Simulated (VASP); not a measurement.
Wanted: the native input for a VASP 6.6.1 run.

* Task: relaxation of cell and atoms
* Functional: PBE
* Potentials or basis: VASP PAW PBE potentials, release 64 (Al, In_d, As_d)
* Cutoff: 510 eV
* k mesh: 4 × 4 × 4
* Occupations: gaussian, width 0.1 eV
* Spin: no spin polarisation
* Dipole correction: no
* Further INCAR settings: ALGO = Normal; EDIFF = 1e-07; IBRION = 2; EDIFFG = -0.04; NSW = 90; ISIF = 3

The structure of Al3InAs4 lies in POSCAR:

```
Al3InAs4
1.0
    5.5161760600      0.0000000000      0.0000000000
    0.0000000000      5.5161760600      0.0000000000
    0.0000000000      0.0000000000      5.5161760600
Al In As
3 1 4
Direct
    0.5000000000      0.0000000000      0.0000000000
    0.0000000000      0.0000000000      0.5000000000
    0.0000000000      0.5000000000      0.0000000000
    0.5000000000      0.5000000000      0.5000000000
    0.7500000000      0.2500000000      0.7500000000
    0.7500000000      0.7500000000      0.2500000000
    0.2500000000      0.2500000000      0.2500000000
    0.2500000000      0.7500000000      0.7500000000
```

The input as run:

INCAR

```
SYSTEM = Al3InAs4
PREC     = Accurate       ! precision mode
ENCUT    = 510            ! plane-wave cutoff, eV
EDIFF    = 1E-7           ! SCF threshold, eV
ISMEAR   = 0              ! smearing method
SIGMA    = 0.1            ! smearing width, eV
LREAL    = .False.        ! projectors in reciprocal space
LASPH    = .True.         ! aspherical terms in the spheres
NELM     = 120            ! most SCF steps
ALGO     = Normal         ! electronic algorithm
ISIF     = 3              ! what is computed and relaxed
LWAVE    = .False.        ! write WAVECAR
LCHARG   = .False.        ! write CHGCAR
GGA      = PE             ! functional
IBRION   = 2              ! ionic algorithm
NSW      = 90             ! ionic steps
EDIFFG   = -0.04          ! ionic threshold
GGA_COMPAT= .False.      
NELMIN   = 4
```

KPOINTS

```
Automatic mesh
0
Gamma
  4 4 4
  0 0 0
```

Potentials or basis: VASP PAW PBE potentials, release 64 (Al, In_d, As_d).

The run is started by

```console
$ cat potpaw_PBE.64/Al/POTCAR potpaw_PBE.64/In_d/POTCAR potpaw_PBE.64/As_d/POTCAR > POTCAR
$ mpirun -np 1 vasp_std > vasp.out
```

It gave:

```json
{"Relaxed volume": "24.88 Å³/atom", "Relaxed cell": "a = 5.839 Å, b = 5.839 Å, c = 5.839 Å, α = 90.00°, β = 90.00°, γ = 90.00°", "Space group after relaxing (to 0.1 Å)": "P-43m (No. 215)", "Energy gained by relaxing": "214.0 meV/atom", "Ionic steps": "7", "Pressure after relaxing": "-0.2 GPa", "Band gap on the k mesh": "1.15 eV"}
```

Caveat: the volume moved by over 15 % at a fixed basis, so the end points are rough; spin-orbit coupling is left out, which moves the levels of the heavy elements.

Wall time 9.1 min on 1 thread of Intel(R) Xeon(R) Platinum 8375C CPU @ 2.90GHz (Ice Lake), with other jobs on the host, peak memory 0.3 GiB.
